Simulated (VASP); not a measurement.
A run of VASP 6.6.1 is set up as follows.

INCAR

```
PREC = Accurate
ENCUT = 600
EDIFF = 1E-7
ISMEAR = 0
SIGMA = 0.1
LREAL = False
LASPH = True
NELM = 80
ALGO = Fast
ISIF = 4
LWAVE = False
LCHARG = False
GGA = PE
IBRION = 2
NSW = 50
EDIFFG = -0.01
```

Contents of KPOINTS:

```
Automatic mesh
0
Gamma
  12 12 8
```

The input POSCAR:

```
Al3FeCo2
1.0
    3.8705759429      0.0000000000      0.0000000000
   -1.9352879714      3.3520170939      0.0000000000
    0.0000000000      0.0000000000      4.7378132663
Al Fe Co
3 1 2
Direct
    0.0000000000      0.0000000000      0.0000000000
    0.6666666667      0.3333333333      0.3343748559
    0.3333333333      0.6666666667      0.6656251441
    0.0000000000      0.0000000000      0.5000000000
    0.3333333333      0.6666666667      0.1651976731
    0.6666666667      0.3333333333      0.8348023269
```

Potentials or basis: VASP PAW PBE potentials, release 64 (Al, Fe, Co).

Command:

```console
$ cat potpaw_PBE.64/Al/POTCAR potpaw_PBE.64/Fe/POTCAR potpaw_PBE.64/Co/POTCAR > POTCAR
$ mpirun -np 1 vasp_std > vasp.out
```

Problem. What does it give for the band gap on the k mesh?

Solution. Zero (an odd number of electrons rules out a gap without spin polarisation).

Final structure:
```
Al Fe Co
1.0
     3.87054    0.00000    0.00000
    -1.93527    3.35199    0.00000
     0.00000    0.00000    4.73790
Al Fe Co
3 1 2
Direct
  0.00000 0.00000 0.00000
  0.66667 0.33333 0.33430
  0.33333 0.66667 0.66570
  0.00000 0.00000 0.50000
  0.33333 0.66667 0.16495
  0.66667 0.33333 0.83505
```

Caveat: the run has no spin polarisation. Spin polarisation is off, so any magnetic state and its effect on volume and gap are missing.

The PBE cell relaxation behind this (6 atoms in its input) took 11 min on one MPI rank of Intel Xeon 8259CL. The host was shared, so the time is rough.
